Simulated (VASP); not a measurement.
Here is a VASP 6.6.1 calculation.

File POSCAR:

```
FePb
1.0
   -3.1159320000     -0.0092070000      3.1226410000
   -0.0053840000      3.1593730000      3.1080490000
   -3.0307960000      3.0888290000      0.0759280000
Pb Fe
1 1
Direct
    0.3223390000      0.1273330000      0.4964960000
    0.5126660000      0.3526220000      0.8554120000
```

Contents of INCAR.step1:

```
SYSTEM = FePb
PREC     = Accurate       ! precision mode
ENCUT    = 660            ! plane-wave cutoff, eV
ISMEAR   = -1             ! smearing method
SIGMA    = 0.15           ! smearing width, eV
LREAL    = .FALSE.        ! projectors in reciprocal space
LASPH    = .TRUE.         ! aspherical terms in the spheres
NELM     = 120            ! most SCF steps
NBANDS   = 18             ! bands
GGA      = PE             ! functional
ALGO     = Normal         ! electronic algorithm
EDIFF    = 1E-5           ! SCF threshold, eV
LWAVE    = .TRUE.         ! write WAVECAR
LCHARG   = .FALSE.        ! write CHGCAR
GGA_COMPAT= .FALSE.
```

The input INCAR.step2:

```
SYSTEM = FePb
PREC     = Accurate       ! precision mode
ENCUT    = 660            ! plane-wave cutoff, eV
EDIFF    = 1E-6           ! SCF threshold, eV
ISMEAR   = -1             ! smearing method
SIGMA    = 0.15           ! smearing width, eV
LREAL    = .FALSE.        ! projectors in reciprocal space
LASPH    = .TRUE.         ! aspherical terms in the spheres
NELM     = 120            ! most SCF steps
ALGO     = Normal         ! electronic algorithm
ISIF     = 2              ! what is computed and relaxed
LWAVE    = .FALSE.        ! write WAVECAR
LCHARG   = .FALSE.        ! write CHGCAR
METAGGA  = R2SCAN         ! meta-GGA
LMIXTAU  = .TRUE.       
NBANDS   = 18             ! bands
ISTART   = 1            
GGA_COMPAT= .FALSE.
```

File KPOINTS:

```
Automatic mesh
0
Gamma
  2 2 2
  0.5 0.5 0.5
```

Potentials or basis: VASP PAW PBE potentials, release 64 (Pb_d, Fe).

Run with:

```sh
$ cat potpaw_PBE.64/Pb_d/POTCAR potpaw_PBE.64/Fe/POTCAR > POTCAR
$ cp INCAR.step1 INCAR
$ mpirun -np 1 vasp_std > vasp.out
$ cp INCAR.step2 INCAR
$ mpirun -np 1 vasp_std > vasp.out
```

Task: Predict the largest force.

Result: 4.635 eV/Å.

Task: Estimate the pressure.

Result: -0.1 GPa.

Forces in eV/Å, atoms in the order of the input:
```
Pb  -2.536  2.551 -2.923
Fe   2.536 -2.551  2.923
```

Caveat: the k points lie up to 0.90 Å⁻¹ apart, too coarse for converged energies, forces and pressures; the PAW data sets were made with another functional, which shifts forces and pressure a little; spin-orbit coupling is left out, which moves the levels of the heavy elements; the run has no spin polarisation. Spin polarisation is off, so any magnetic state and its effect on volume and gap are missing.

The r2SCAN single point behind this (2 atoms in its input) took 68 s of wall time on one MPI rank of Intel Xeon (Emerald Rapids). The host was shared with other jobs.
